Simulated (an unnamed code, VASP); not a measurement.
**Ta2N in VASP and in the unnamed code**

POSCAR

```
Ta2N
1.0
    3.1128615060      0.0000000000      0.0000000000
   -1.5564307530      2.6958171426      0.0000000000
    0.0000000000      0.0000000000      4.8698410000
Ta N
2 1
Direct
    0.3333333333      0.6666666667      0.2547110000
    0.6666666667      0.3333333333      0.7452890000
    0.0000000000      0.0000000000      0.0000000000
```

Contents of INCAR.step1:

```
SYSTEM = Ta2N
  PREC = Accurate
  ENCUT = 770
  ISMEAR = -1
  SIGMA = 0.05
  LREAL = .False.
  LASPH = .True.
  NELM = 200
  LMAXMIX = 4
  LDAU = .True.
  LDAUTYPE = 2
  LDAUL = 2 -1
  LDAUU = 2 0
  LDAUJ = 0 0
  NBANDS = 22
  GGA = PE
  ALGO = Normal
  EDIFF = 1E-5
  LWAVE = .True.
  LCHARG = .False.
  GGA_COMPAT = .False.
```

INCAR.step2

```
SYSTEM = Ta2N
  PREC = Accurate
  ENCUT = 770
  EDIFF = 1E-6
  ISMEAR = -1
  SIGMA = 0.05
  LREAL = .False.
  LASPH = .True.
  NELM = 200
  ALGO = Normal
  ISIF = 2
  LWAVE = .False.
  LCHARG = .False.
  LMAXMIX = 4
  LDAU = .True.
  LDAUTYPE = 2
  LDAUL = 2 -1
  LDAUU = 2 0
  LDAUJ = 0 0
  LDAUPRINT = 1
  METAGGA = R2SCAN
  LMIXTAU = .True.
  NBANDS = 22
  ISTART = 1
  GGA_COMPAT = .False.
```

File KPOINTS:

```
Automatic mesh
0
Gamma
  10 10 6
  0 0 0
```

input.yaml

```yaml
crystal:
  lattice:
    - [3.112861506, 0.0, 0.0]
    - [-1.556430753, 2.6958171426, 0.0]
    - [0.0, 0.0, 4.869841]
  atoms:
    - { symbol: Ta, position: [0.3333333333, 0.6666666667, 0.254711] }
    - { symbol: Ta, position: [0.6666666667, 0.3333333333, 0.745289] }
    - { symbol: "N", position: [0.0, 0.0, 0.0] }
hamiltonian:
  xc: r2scan
  pseudopotentials: { kind: paw }
  hubbard: { sites: [{ species: Ta, l: d, u_eff: 2.0 }] }
kpoints:
  mp_grid: { grid: [10, 10, 6] }
  band_path:
    path:
      - [[0.0, 0.0, 0.0], [0.5, 0.0, 0.0], [0.3333333333, 0.3333333333, 0.0], [0.0, 0.0, 0.0], [0.0, 0.0, 0.5], [0.5, 0.0, 0.5], [0.3333333333, 0.3333333333, 0.5], [0.0, 0.0, 0.5]]
      - [[0.5, 0.0, 0.5], [0.5, 0.0, 0.0]]
      - [[0.3333333333, 0.3333333333, 0.0], [0.3333333333, 0.3333333333, 0.5]]
    npoints: 14
scf:
  occupations: { method: fermi_dirac, width: 0.05 }
  n_extra_bands: 7
output:
  forces: true
  stress: true
  eigenvalues: true
  fatbands: false
```

Alike in both runs: functional r2SCAN; k mesh 10 × 10 × 6; occupations fermi-dirac, width 0.05 eV; no spin polarisation; Hubbard terms Ta d U = 2.0 eV.

|  | VASP | unnamed code |
| --- | --- | --- |
| version | VASP 6.6.1 | unnamed code |
| potentials or method | VASP PAW PBE potentials, release 64 (Ta_sv_GW, N) | unnamed-code PAW |
| plane-wave cutoff (eV) | 770 | 500 |
| valence electrons in the cell | 31 | 31 |
| task | single point | band structure |

|  | VASP | unnamed code | unnamed code less VASP |
| --- | --- | --- | --- |
| gap on the k mesh at the Fermi level (eV) | none | none | - |
| pressure (GPa) | 0.2 | -4.0 | -4.21 |
| traceless stress, the component that is largest in VASP (GPa) | 3.15 | 3.01 | -0.136 |
| rms of the force components (eV/Å) | 0.175 | 0.084 | -0.0906 |

VASP's potentials were made for PBE, not for r2SCAN. The programs project onto different local orbitals, so the same U acts differently, and such runs can settle in different states. Atom by atom the forces differ by 0.091 eV/Å (rms over components). A gap of «none» marks a metal or a gap that the smearing closes.

Spin-orbit coupling is off throughout.

Cost of the runs:

|  | VASP | unnamed code |
| --- | --- | --- |
| wall time | not given | 8.7 s |
| run on | 1 core | 2 threads |
| processor | Intel Xeon Platinum 8559C (Emerald Rapids) | Arm Neoverse V1 |
| launch command | `mpirun -np 1 vasp_std > vasp.out` | `dft run input.yaml --threads 2 --pin off --max-ram 5632MiB --backend cpu --events-out ev --progress --plain --runs-dir out` |

Each run was timed once on a host shared with other jobs, which can slow it. A run may also have computed things that aren't shown. The unnamed code was a development build.
